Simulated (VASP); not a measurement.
# N (P6_3/mmc) in VASP: further runs

The runs below take N through single point, with r2SCAN.

Everything below comes from runs of VASP 6.6.1. Logs are shortened: lines on timing, memory, paths and dates and some standing lists are left out, and cuts for length are marked.

## (1) The cell of the first run

The structure is hexagonal, space group P6_3/mmc (No. 194). Conventional cell: a = 3.339 Å, b = 3.339 Å, c = 5.419 Å, α = 90.00°, β = 90.00°, γ = 120.00°. Within 4.4 Å of N (site symmetry -6m2) lie 12 N at 3.33 to 3.34 Å.

## (2) Single point, r2SCAN, collinear spin, ferromagnetic start (strain -0.080 along x and y, -0.080 along z)

POSCAR reads:

```
N
1.0
    3.3386815177      0.0000000000      0.0000000000
   -1.6693407588      2.8913830094      0.0000000000
    0.0000000000      0.0000000000      5.4188000000
N
2
Direct
    0.3333333333      0.6666666667      0.2500000000
    0.6666666667      0.3333333333      0.7500000000
```

INCAR.step1 reads:

```
SYSTEM = N
  PREC = Accurate
  ENCUT = 520
  ISMEAR = 0
  SIGMA = 0.05
  LREAL = .False.
  LASPH = .True.
  NELM = 150
  ISPIN = 2
  MAGMOM = 3.2 3.2
  NBANDS = 16
  GGA = PE
  ALGO = Normal
  EDIFF = 1E-4
  LWAVE = .True.
  LCHARG = .False.
```

INCAR.step2 reads:

```
SYSTEM = N
  PREC = Accurate
  ENCUT = 520
  EDIFF = 1E-6
  ISMEAR = 0
  SIGMA = 0.05
  LREAL = .False.
  LASPH = .True.
  NELM = 150
  ALGO = Normal
  ISIF = 2
  LWAVE = .False.
  LCHARG = .False.
  ISPIN = 2
  MAGMOM = 3.2 3.2
  LORBIT = 11
  METAGGA = R2SCAN
  LMIXTAU = .True.
  NBANDS = 16
  ISTART = 1
```

KPOINTS reads:

```
Automatic mesh
0
Gamma
  6 6 4
  0 0 0
```

Potentials or basis: VASP PAW PBE potentials, release 64 (N).

Started as:

```
cat potpaw_PBE.64/N/POTCAR > POTCAR
cp INCAR.step1 INCAR
mpirun -np 1 vasp_std > vasp.out
cp INCAR.step2 INCAR
mpirun -np 1 vasp_std > vasp.out
```

OUTCAR:

```text
SYSTEM = N
   PREC = Accurate
   ENCUT = 520
   EDIFF = 1E-6
   ISMEAR = 0
   LREAL = .False.
   LASPH = .True.
   NELM = 150
   ISIF = 2
   ISPIN = 2
   LORBIT = 11
   METAGGA = R2SCAN
   ISTART = 1

 ion  position               nearest neighbor table
   1  0.333  0.667  0.250-
   2  0.667  0.333  0.750-

  LATTYP: Found a hexagonal cell.
 ALAT       =     3.3386815177
 C/A-ratio  =     1.6230359114

  Lattice vectors:

 A1 = (   3.3386815177,   0.0000000000,   0.0000000000)
 A2 = (  -1.6693407588,   2.8913830094,   0.0000000000)
 A3 = (   0.0000000000,   0.0000000000,   5.4188000000)

Analysis of symmetry for initial positions (statically):
=====================================================================
 Subroutine PRICEL returns:
 Original cell was already a primitive cell.

 Routine SETGRP: Setting up the symmetry group for a
 hexagonal supercell.

 Subroutine GETGRP returns: Found 24 space group operations
 (whereof 12 operations were pure point group operations)
 out of a pool of 24 trial point group operations.

The static configuration has the point symmetry D_3d.
 The point group associated with its full space group is D_6h.

Analysis of symmetry for dynamics (positions and initial velocities):
=====================================================================
 Subroutine PRICEL returns:
 Original cell was already a primitive cell.

 Routine SETGRP: Setting up the symmetry group for a
 hexagonal supercell.

 Subroutine GETGRP returns: Found 24 space group operations
 (whereof 12 operations were pure point group operations)
 out of a pool of 24 trial point group operations.

The dynamic configuration has the point symmetry D_3d.
 The point group associated with its full space group is D_6h.

Analysis of structural, dynamic, and magnetic symmetry:
=====================================================================
 Subroutine PRICEL returns:
 Original cell was already a primitive cell.

 Routine SETGRP: Setting up the symmetry group for a
 hexagonal supercell.

 Subroutine GETGRP returns: Found 24 space group operations
 (whereof 12 operations were pure point group operations)
 out of a pool of 24 trial point group operations.

The overall configuration has the point symmetry D_3d.
 The point group associated with its full space group is D_6h.

 Subroutine INISYM returns: Found 24 space group operations
 (whereof 12 operations are pure point group operations),
 and found     1 'primitive' translations

----------------------------------------------------------------------------------------

                                     Primitive cell

  volume of cell :      52.3099

  direct lattice vectors                    reciprocal lattice vectors
     3.338681518  0.000000000  0.000000000     0.299519434  0.172927626  0.000000000
    -1.669340759  2.891383009  0.000000000     0.000000000  0.345855252  0.000000000
     0.000000000  0.000000000  5.418800000     0.000000000  0.000000000  0.184542703

  length of vectors
     3.338681518  3.338681518  5.418800000     0.345855252  0.345855252  0.184542703

  position of ions in fractional coordinates (direct lattice)
     0.333333333  0.666666667  0.250000000
     0.666666667  0.333333333  0.750000000

  ion indices of the primitive-cell ions
   primitive index   ion index
                 1           1
                 2           2

----------------------------------------------------------------------------------------

 KPOINTS: Automatic mesh

Automatic generation of k-mesh.
 Grid dimensions read from file:
 generate k-points for:    6    6    4

 Generating k-lattice:

  Cartesian coordinates                     Fractional coordinates (reciprocal lattice)
     0.049919906  0.028821271  0.000000000     0.166666667 -0.000000000  0.000000000
     0.000000000  0.057642542  0.000000000     0.000000000  0.166666667  0.000000000
     0.000000000  0.000000000  0.046135676     0.000000000  0.000000000  0.250000000

  Length of vectors
     0.057642542  0.057642542  0.046135676

[... 45 lines left out ...]
 NGX is ok and might be reduce to    28

 number of electron      10.0000000 magnetization       6.0000001

 Free energy of the ion-electron system (eV)
  ---------------------------------------------------
  ext. energy  EPLUGINS =         0.00000000
  ---------------------------------------------------
  free energy    TOTEN  =        -8.80262329 eV

  energy without entropy =       -8.80262329  energy(sigma->0) =       -8.80262329

 E-fermi :  -4.6650     XC(G=0):  -6.3755

 val. band max:       -4.9867585210   @ k =   0.0000   0.0000   0.0000
 cond. band min:      -1.9101147829   @ k =   0.0000   0.0000   0.0000
 fundamental gap:      3.0766437381
 Fermi energy:        -4.6649848716

 spin component 1

 k-point     1 :       0.0000    0.0000    0.0000
  band No.  band energies     occupation
      1     -18.8022      1.00000
      2     -18.2352      1.00000
      3      -6.9128      1.00000
      4      -5.1976      1.00000
      5      -5.1976      1.00000
      6      -5.0045      1.00000
[... 8 lines left out ...]
     15      16.9743      0.00000
     16      16.9743      0.00000
[... 362 lines left out ...]
 k-point    21 :       0.3333    0.3333    0.5000
  band No.  band energies     occupation
      1     -18.1126      1.00000
      2     -18.1126      1.00000
      3      -6.4581      1.00000
      4      -6.4581      1.00000
      5      -6.1123      1.00000
      6      -6.1123      1.00000
[... 8 lines left out ...]
     15      15.8856      0.00000
     16      15.8856      0.00000
 Fermi energy:        -4.6649848716

 spin component 2

 k-point     1 :       0.0000    0.0000    0.0000
  band No.  band energies     occupation
      1     -12.9583      1.00000
      2     -12.0437      1.00000
      3      -1.9101      0.00000
      4       1.0117      0.00000
      5       1.0117      0.00000
      6       1.3084      0.00000
[... 8 lines left out ...]
     15      19.6856      0.00000
     16      19.6858      0.00000
[... 362 lines left out ...]
 k-point    21 :       0.3333    0.3333    0.5000
  band No.  band energies     occupation
      1     -11.8434      1.00000
      2     -11.8434      1.00000
      3      -1.1411      0.00000
      4      -1.1411      0.00000
      5      -0.6271      0.00000
      6      -0.6271      0.00000
[... 8 lines left out ...]
     15      18.4108      0.00000
     16      18.4108      0.00000

------------------------ aborting loop because EDIFF is reached ----------------------------------------

  FORCE on cell =-STRESS in cart. coord.  units (eV):
  Direction    XX          YY          ZZ          XY          YZ          ZX
  --------------------------------------------------------------------------------------
  -------------------------------------------------------------------------------------
  Total        0.4168201      0.4168201      0.4348326      0.0000000     -0.0000000      0.0000000
  in kB       12.7666085     12.7666085     13.3183041      0.0000000     -0.0000000      0.0000000
  external PRESSURE =      12.9505071 kB  Pullay stress =       0.0000000 kB

 VOLUME and BASIS-vectors are now :
 -----------------------------------------------------------------------------
  energy-cutoff  :      520.00
  volume of cell :       52.31
      direct lattice vectors                 reciprocal lattice vectors
     3.338681518  0.000000000  0.000000000     0.299519434  0.172927626  0.000000000
    -1.669340759  2.891383009  0.000000000     0.000000000  0.345855252  0.000000000
     0.000000000  0.000000000  5.418800000     0.000000000  0.000000000  0.184542703

 POSITION                                       TOTAL-FORCE (eV/Angst)
 -----------------------------------------------------------------------------------
     -0.00000      1.92759      1.35470         0.000000      0.000000      0.000000
      1.66934      0.96379      4.06410        -0.000000     -0.000000      0.000000
 -----------------------------------------------------------------------------------
    total drift:                               -0.000000      0.000000     -0.000000

  FREE ENERGIE OF THE ION-ELECTRON SYSTEM (eV)
  ---------------------------------------------------
  free  energy   TOTEN  =        -8.8026232853 eV

  energy  without entropy=       -8.8026232853  energy(sigma->0) =       -8.80262329

 total charge

# of ion       s       p       d       tot
------------------------------------------
    1        1.358   1.946   0.000   3.304
    2        1.358   1.946   0.000   3.304
--------------------------------------------------
tot          2.716   3.892   0.000   6.608

 magnetization (x)

# of ion       s       p       d       tot
------------------------------------------
    1        0.054   1.945   0.000   1.999
    2        0.054   1.945   0.000   1.999
--------------------------------------------------
tot          0.108   3.891   0.000   3.999
```

It took 84 s on 1 thread of Intel Xeon Platinum 8488C (Sapphire Rapids), shared host; peak memory 0.2 GiB.

Results:

```yaml
Free_energy: -8.8026 eV
Pressure: 1.3 GPa
Band_gap_on_the_k_mesh: 3.08 eV
Net_moment: 6.00 μB per cell
Site_moments: N +2.00 μB
Valence_electrons_inside_the_program's_atomic_spheres: N 3.30
```

Levels at points of the mesh, in eV from the valence-band top:
Spin up:
```
           k point  band 4  band 5  band 6  band 7  band 8  band 9  band 10  band 11  band 12  band 13
(0.00, 0.00, 0.00)   -0.21   -0.21   -0.02   -0.02    0.00    8.88    13.00    13.76    20.28    20.28
(0.50, 0.00, 0.00)   -1.35   -1.00   -0.60   -0.42   -0.20   12.79    13.11    13.64    15.05    16.67
(0.00, 0.00, 0.50)   -1.02   -0.11   -0.11   -0.11   -0.11   10.47    10.47    16.98    16.98    20.57
(0.50, 0.00, 0.50)   -1.80   -0.42   -0.42   -0.41   -0.41   12.70    12.70    14.60    14.60    17.37
```
Spin down:
| k point | band 1 | band 2 | band 3 | band 4 | band 5 | band 6 |
| --- | --- | --- | --- | --- | --- | --- |
| (0.00, 0.00, 0.00) | -7.97 | -7.06 | 3.08 | 6.00 | 6.00 | 6.30 |
| (0.50, 0.00, 0.00) | -7.08 | -6.80 | 3.34 | 4.07 | 4.65 | 5.34 |
| (0.00, 0.00, 0.50) | -7.55 | -7.55 | 4.51 | 4.51 | 6.15 | 6.15 |
| (0.50, 0.00, 0.50) | -6.94 | -6.94 | 3.31 | 3.31 | 5.62 | 5.62 |

Caveat: the cell differs from its parent crystal (strain -0.080 along x and y, -0.080 along z); the nearest neighbours stand farther apart than a usual bond; the PAW data sets were made with another functional, which shifts forces and pressure a little. A k mesh can miss the band edges.

## (3) Single point, r2SCAN, collinear spin, ferromagnetic start (strain -0.080 along x and y, -0.040 along z)

POSCAR: that of step 2 with these lines changed.

```diff
@@ -4,3 +4,3 @@
    -1.6693407588      2.8913830094      0.0000000000
-    0.0000000000      0.0000000000      5.4188000000
+    0.0000000000      0.0000000000      5.6544000000
 N
```

INCAR.step1 reads:

```
SYSTEM = N
PREC = Accurate
ENCUT = 520
ISMEAR = 0
SIGMA = 0.05
LREAL = .FALSE.
LASPH = .TRUE.
NELM = 150
ISPIN = 2
MAGMOM = 3.2 3.2
NBANDS = 16
GGA = PE
ALGO = Normal
EDIFF = 1E-4
LWAVE = .TRUE.
LCHARG = .FALSE.
```

INCAR.step2 reads:

```
SYSTEM = N
PREC = Accurate
ENCUT = 520
EDIFF = 1E-7
ISMEAR = 0
SIGMA = 0.05
LREAL = .FALSE.
LASPH = .TRUE.
NELM = 150
ALGO = Normal
ISIF = 2
LWAVE = .FALSE.
LCHARG = .FALSE.
ISPIN = 2
MAGMOM = 3.2 3.2
LORBIT = 11
METAGGA = R2SCAN
LMIXTAU = .TRUE.
NBANDS = 16
ISTART = 1
```

KPOINTS reads:

```
regular mesh
0
G
  6 6 4
  0 0 0
```

Potentials or basis: VASP PAW PBE potentials, release 64 (N).

Started as:

```
cat potpaw_PBE.64/N/POTCAR > POTCAR
cp INCAR.step1 INCAR
mpirun -np 1 vasp_std > vasp.out
cp INCAR.step2 INCAR
mpirun -np 1 vasp_std > vasp.out
```

Wall time 1.7 min (1 thread of Intel Xeon Platinum 8488C (Sapphire Rapids), shared host); peak memory 0.21 GiB.

It converged, with:

```
Free energy                                           : -8.8205 eV
Pressure                                              : 1.0 GPa
Band gap on the k mesh                                : 3.19 eV
Net moment                                            : 6.00 μB per cell
Site moments                                          : N +2.00 μB
Valence electrons inside the program's atomic spheres : N 3.30
```

Stress tensor (GPa, compression positive):
```
1.11 0.00 0.00
0.00 1.11 0.00
0.00 0.00 0.80
```

Levels at points of the mesh, in eV from the valence-band top:
Spin up:
```csv
k point,band 4,band 5,band 6,band 7,band 8,band 9,band 10,band 11,band 12,band 13
"(0.00, 0.00, 0.00)",-0.15,-0.15,-0.09,0.00,0.00,8.74,12.90,13.22,20.14,20.40
"(0.50, 0.00, 0.00)",-1.34,-0.92,-0.52,-0.42,-0.20,12.76,12.96,13.39,15.05,16.12
"(0.00, 0.00, 0.50)",-1.00,-0.07,-0.07,-0.07,-0.07,10.24,10.24,16.50,16.50,20.68
"(0.50, 0.00, 0.50)",-1.69,-0.46,-0.46,-0.36,-0.36,12.59,12.59,14.38,14.38,17.08
```
Spin down:
| k point | band 1 | band 2 | band 3 | band 4 | band 5 |
| --- | --- | --- | --- | --- | --- |
| (0.00, 0.00, 0.00) | -7.85 | -7.11 | 3.19 | 6.07 | 6.07 |
| (0.50, 0.00, 0.00) | -7.01 | -6.79 | 3.43 | 4.05 | 4.73 |
| (0.00, 0.00, 0.50) | -7.50 | -7.50 | 4.49 | 4.49 | 6.18 |
| (0.50, 0.00, 0.50) | -6.90 | -6.90 | 3.43 | 3.43 | 5.55 |

Caveat: the cell differs from its parent crystal (strain -0.080 along x and y, -0.040 along z); the nearest neighbours stand farther apart than a usual bond; the PAW data sets were made with another functional, which shifts forces and pressure a little. A k mesh can miss the band edges.

## (4) Single point, r2SCAN, collinear spin, ferromagnetic start (strain -0.080 along x and y, +0.000 along z)

POSCAR: that of step 3 with these lines changed.

```diff
@@ -4,3 +4,3 @@
    -1.6693407588      2.8913830094      0.0000000000
-    0.0000000000      0.0000000000      5.6544000000
+    0.0000000000      0.0000000000      5.8900000000
 N
```

INCAR.step1 reads:

```
SYSTEM = N
  PREC = Accurate
  ENCUT = 520
  ISMEAR = 0
  SIGMA = 0.05
  LREAL = .FALSE.
  LASPH = .TRUE.
  NELM = 150
  ISPIN = 2
  MAGMOM = 3.2 3.2
  NBANDS = 16
  GGA = PE
  ALGO = Normal
  EDIFF = 1E-4
  LWAVE = .TRUE.
  LCHARG = .FALSE.
```

INCAR.step2 reads:

```
SYSTEM = N
  PREC = Accurate
  ENCUT = 520
  EDIFF = 1E-6
  ISMEAR = 0
  SIGMA = 0.05
  LREAL = .FALSE.
  LASPH = .TRUE.
  NELM = 150
  ALGO = Normal
  ISIF = 2
  LWAVE = .FALSE.
  LCHARG = .FALSE.
  ISPIN = 2
  MAGMOM = 3.2 3.2
  LORBIT = 11
  METAGGA = R2SCAN
  LMIXTAU = .TRUE.
  NBANDS = 16
  ISTART = 1
```

KPOINTS is that of step 3.

Started as:

```
cat potpaw_PBE.64/N/POTCAR > POTCAR
cp INCAR.step1 INCAR
mpirun -np 1 vasp_std > vasp.out
cp INCAR.step2 INCAR
mpirun -np 1 vasp_std > vasp.out
```

It took 1.8 min on 1 thread of Intel Xeon Platinum 8488C (Sapphire Rapids), shared host; peak memory 0.22 GiB.

The run converged. Its results:

| Quantity | Value |
| --- | --- |
| Free energy | -8.8318 eV |
| Pressure | 0.8 GPa |
| Band gap on the k mesh | 3.29 eV |
| Net moment | 6.00 μB per cell |
| Site moments | N +2.00 μB |
| Valence electrons inside the program's atomic spheres | N 3.30 |

Stress tensor (GPa, compression positive):
```
0.99 0.00 0.00
0.00 0.99 0.00
0.00 0.00 0.43
```

Levels at points of the mesh, in eV from the valence-band top:
Spin up:
| k point | band 6 | band 7 | band 8 | band 9 | band 10 | band 11 |
| --- | --- | --- | --- | --- | --- | --- |
| (0.00, 0.00, 0.00) | -0.11 | 0.00 | 0.00 | 8.59 | 12.71 | 12.77 |
| (0.50, 0.00, 0.00) | -0.47 | -0.43 | -0.22 | 12.69 | 12.81 | 13.16 |
| (0.00, 0.00, 0.50) | -0.06 | -0.06 | -0.06 | 10.00 | 10.00 | 16.04 |
| (0.50, 0.00, 0.50) | -0.49 | -0.35 | -0.35 | 12.47 | 12.47 | 14.16 |
Spin down:
```csv
k point,band 1,band 2,band 3,band 4,band 5,band 6,band 7
"(0.00, 0.00, 0.00)",-7.77,-7.16,3.29,5.99,6.11,6.11,6.29
"(0.50, 0.00, 0.00)",-6.97,-6.79,3.50,4.01,4.78,5.52,5.54
"(0.00, 0.00, 0.50)",-7.48,-7.48,4.46,4.46,6.20,6.20,6.20
"(0.50, 0.00, 0.50)",-6.88,-6.88,3.52,3.52,5.47,5.47,5.73
```

Caveat: the cell differs from its parent crystal (strain -0.080 along x and y, +0.000 along z); the nearest neighbours stand farther apart than a usual bond; the PAW data sets were made with another functional, which shifts forces and pressure a little. A k mesh can miss the band edges.

## (5) Single point, r2SCAN, collinear spin, ferromagnetic start (strain -0.040 along x and y, -0.080 along z)

POSCAR reads:

```
N
1.0
    3.4838415837      0.0000000000      0.0000000000
   -1.7419207918      3.0170953142      0.0000000000
    0.0000000000      0.0000000000      5.4188000000
N
2
Direct
    0.3333333333      0.6666666667      0.2500000000
    0.6666666667      0.3333333333      0.7500000000
```

INCAR.step1 reads:

```
PREC = Accurate
ENCUT = 520
ISMEAR = 0
SIGMA = 0.05
LREAL = False
LASPH = True
NELM = 150
ISPIN = 2
MAGMOM = 3.2 3.2
NBANDS = 16
GGA = PE
ALGO = Normal
EDIFF = 1E-4
LWAVE = True
LCHARG = False
```

INCAR.step2 reads:

```
PREC = Accurate
ENCUT = 520
EDIFF = 1E-7
ISMEAR = 0
SIGMA = 0.05
LREAL = False
LASPH = True
NELM = 150
ALGO = Normal
ISIF = 2
LWAVE = False
LCHARG = False
ISPIN = 2
MAGMOM = 3.2 3.2
LORBIT = 11
METAGGA = R2SCAN
LMIXTAU = True
NBANDS = 16
ISTART = 1
```

KPOINTS reads:

```
regular mesh
0
Gamma
  6 6 4
```

Started as:

```
cat potpaw_PBE.64/N/POTCAR > POTCAR
cp INCAR.step1 INCAR
mpirun -np 1 vasp_std > vasp.out
cp INCAR.step2 INCAR
mpirun -np 1 vasp_std > vasp.out
```

It took 1.9 min on 1 thread of Intel Xeon Platinum 8488C (Sapphire Rapids), shared host; peak memory 0.21 GiB.

The run converged. Its results:

```yaml
Free_energy: -8.8357 eV
Pressure: 0.8 GPa
Band_gap_on_the_k_mesh: 3.37 eV
Net_moment: 6.00 μB per cell
Site_moments: N +2.00 μB
Valence_electrons_inside_the_program's_atomic_spheres: N 3.30
```

Stress tensor (GPa, compression positive):
```
0.66 0.00 0.00
0.00 0.66 0.00
0.00 0.00 0.97
```

Levels at points of the mesh, in eV from the valence-band top:
Spin up:
```tsv
k point	band 5	band 6	band 7	band 8	band 9	band 10	band 11	band 12
(0.00, 0.00, 0.00)	-0.31	-0.10	-0.10	0.00	8.59	12.64	13.59	19.44
(0.50, 0.00, 0.00)	-0.93	-0.64	-0.41	-0.23	12.29	12.65	13.61	14.60
(0.00, 0.00, 0.50)	-0.21	-0.21	-0.21	-0.21	10.15	10.15	16.87	16.87
(0.50, 0.00, 0.50)	-0.44	-0.44	-0.38	-0.38	12.43	12.43	14.06	14.06
```
Spin down:
| k point | band 1 | band 2 | band 3 | band 4 | band 5 | band 6 |
| --- | --- | --- | --- | --- | --- | --- |
| (0.00, 0.00, 0.00) | -7.76 | -6.93 | 3.37 | 5.82 | 5.82 | 6.13 |
| (0.50, 0.00, 0.00) | -7.06 | -6.80 | 3.60 | 4.31 | 4.71 | 5.25 |
| (0.00, 0.00, 0.50) | -7.37 | -7.37 | 4.64 | 4.64 | 5.97 | 5.97 |
| (0.50, 0.00, 0.50) | -6.92 | -6.92 | 3.54 | 3.54 | 5.57 | 5.57 |

Caveat: the cell differs from its parent crystal (strain -0.040 along x and y, -0.080 along z); the nearest neighbours stand farther apart than a usual bond; the PAW data sets were made with another functional, which shifts forces and pressure a little. A k mesh can miss the band edges.

## (6) Summary

| cell | gap on the mesh (eV) | pressure (GPa) | moment (μB) |
| --- | --- | --- | --- |
| a = 3.339, b = 3.339, c = 5.419 Å, angles 90.0, 90.0, 120.0°, 2 atoms | 3.08 | 1.3 | 6.00 |
| a = 3.339, b = 3.339, c = 5.654 Å, angles 90.0, 90.0, 120.0°, 2 atoms | 3.19 | 1.0 | 6.00 |
| a = 3.339, b = 3.339, c = 5.890 Å, angles 90.0, 90.0, 120.0°, 2 atoms | 3.29 | 0.8 | 6.00 |
| a = 3.484, b = 3.484, c = 5.419 Å, angles 90.0, 90.0, 120.0°, 2 atoms | 3.37 | 0.8 | 6.00 |

Alike in all rows: task single point; level r2SCAN; potentials or basis VASP PAW PBE potentials, release 64 (N); spin collinear, ferromagnetic start; k mesh 6 × 6 × 4; cutoff (eV) 520; smearing gaussian 0.05 eV.

Caveats: the nearest neighbours stand farther apart than a usual bond; the PAW data sets were made with another functional, which shifts forces and pressure a little.

Absolute energies hang on the potentials; compare differences alone.
